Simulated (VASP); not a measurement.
**SnSe: single point with LDA**

Crystal: SnSe.

```xyz
2
Lattice="0.0000 3.0100 3.0100 3.0100 0.0000 3.0100 3.0100 3.0100 0.0000" Properties=species:S:1:pos:R:3 pbc="T T T"
Sn    0.0000    0.0000    0.0000
Se    3.0100    3.0100    3.0300
```

```json
{"Program": "VASP 6.6.1", "Task": "single point", "Functional": "LDA", "Potentials or basis": "VASP PAW LDA potentials, release 64 (Sn_d, Se)", "Cutoff": "500 eV", "k mesh": "6 × 6 × 6", "Occupations": "gaussian, width 0.01 eV", "Spin": "no spin polarisation", "Dipole correction": "no", "Further INCAR settings": "ALGO = Normal; EDIFF = 1e-06; NBANDS = 17"}
```

```json
{
 "Pressure": "-3.6 GPa",
 "Largest force": "0.005 eV/Å",
 "Band gap on the k mesh": "0.62 eV"
}
```

Forces on the atoms (eV/Å):
```
Sn   0.000  0.000 -0.005
Se   0.000  0.000  0.005
```

Levels at points of the mesh, in eV from the valence-band top:
| k point | band 7 | band 8 | band 9 | band 10 | band 11 | band 12 | band 13 | band 14 |
| --- | --- | --- | --- | --- | --- | --- | --- | --- |
| (0.00, 0.00, 0.00) | -5.09 | -2.08 | -2.08 | -2.08 | 4.31 | 4.31 | 4.32 | 5.96 |
| (0.50, 0.00, 0.00) | -8.01 | -1.82 | -1.82 | 0.00 | 0.62 | 1.29 | 1.29 | 8.25 |
| (0.50, 0.50, 0.00) | -6.02 | -5.37 | -3.53 | -3.53 | 3.09 | 5.35 | 5.35 | 5.97 |
| (0.00, 0.50, 0.50) | -6.01 | -5.38 | -3.53 | -3.53 | 3.08 | 5.35 | 5.35 | 5.97 |

Run time: 12 s on 1 thread of Intel Xeon 8481C, on a shared host, peak memory 0.17 GiB.

Caveat: the cell stands under tension; semilocal functionals underestimate gaps, and a narrow one can read as zero; spin-orbit coupling is left out, which moves the levels of the heavy elements. A k mesh can miss the band edges.
